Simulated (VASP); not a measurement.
Input of a VASP 6.6.1 run:

INCAR

```
SYSTEM = As
  ALGO = Normal
  DIPOL = 0.5 0.5 0.758
  EDIFF = 1E-6
  ENCUT = 400
  GGA = PE
  GGA_COMPAT = .False.
  IDIPOL = 3
  ISIF = 2
  ISMEAR = 0
  IVDW = 12
  LASPH = .True.
  LCHARG = .True.
  LDIPOL = .True.
  LELF = .True.
  LREAL = .False.
  LVACPOTAV = .True.
  LVHAR = .True.
  LWAVE = .False.
  NBANDS = 22
  NELM = 120
  NELMDL = -8
  PREC = Accurate
  SIGMA = 0.04
```

The input KPOINTS:

```
k-points
0
Gamma
  12 12 1
  0 0 0
```

The input POSCAR:

```
As
1.0
    3.5708955624      0.0000000000      0.0000000000
   -1.7854477812      3.0924862713      0.0000000000
    0.0000000000      0.0000000000     32.6154301971
As
2
Direct
    0.6666666667      0.3333333333      0.7369574664
    0.3333333333      0.6666666667      0.7799203492
```

Potentials or basis: VASP PAW PBE potentials, release 64 (As_d).

The run is started by

```console
$ cat potpaw_PBE.64/As_d/POTCAR > POTCAR
$ mpirun -np 1 vasp_std > vasp.out
```

**Question.** What does it give for the dispersion energy per atom?

**Answer.** -0.212 eV.

**Question.** Estimate the largest force.

**Answer.** 0.013 eV/Å.

**Question.** Estimate the band gap on the k mesh.

**Answer.** 1.54 eV (least direct gap 2.04 eV).

Forces on the atoms (eV/Å):
```
As   0.000  0.000  0.013
As   0.000  0.000 -0.013
```

Timing: the PBE+D3(BJ) single point behind this (2 atoms in its input) needed 2.6 min on one MPI rank of AMD EPYC 7R43 (Zen 3). The host was shared, so the time is rough.
